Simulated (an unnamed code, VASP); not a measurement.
## One calculation of TiAl3, two programs

```
Ti Al
1.0
    -1.91200    1.96936    4.28192
     1.91200   -1.96936    4.28192
     1.91200    1.96936   -4.28192
Ti Al
1 3
Direct
  0.00000 0.00000 0.00000
  0.50000 0.50000 0.00000
  0.75000 0.25000 0.50000
  0.25000 0.75000 0.50000
```

Change from the starting cell: strain +0.0300 x Voigt [0, 1, 0, 0, 0, 0], atoms carried along.

Alike in both runs: task single point; functional r2SCAN; k mesh 18 × 18 × 18; occupations gaussian, width 0.15 eV; no spin polarisation.

```csv
,VASP,unnamed code
version,VASP 6.6.1,unnamed code
potentials or method,"VASP PAW PBE potentials, release 64 (Ti_sv, Al)","scalar-relativistic, plane waves, PAW"
plane-wave cutoff (eV),520,500
valence electrons in the cell,21,21
```

The unnamed code gave:

- gap on the k mesh at the Fermi level (eV): none
- pressure (GPa): -3.3
- traceless stress, the component that is largest in VASP (GPa): -2.69
- rms of the force components (eV/Å): 0.006

Task: Estimate VASP's values.

Result: gap on the k mesh at the Fermi level (eV): none; pressure (GPa): -3.3; traceless stress, the component that is largest in VASP (GPa): -2.70; rms of the force components (eV/Å): 0.006.

VASP's potentials were made for PBE, not for r2SCAN. Atom by atom the forces differ by 0.000 eV/Å (rms over components). A gap of «none» marks a metal or a gap that the smearing closes.

Cost of the runs:

- unnamed code: 91 s of wall time on 1 thread of an Intel Xeon at 2.7 GHz, started by `dft run input.yaml --threads 1 --pin off --max-ram 2560MiB --backend cpu --events-out ev --progress --plain --runs-dir out`.

Each time is that of a single run on a shared host, so it is rough. A time includes anything else that the run computed. The unnamed code was a development build. These times show the scale of the cost.
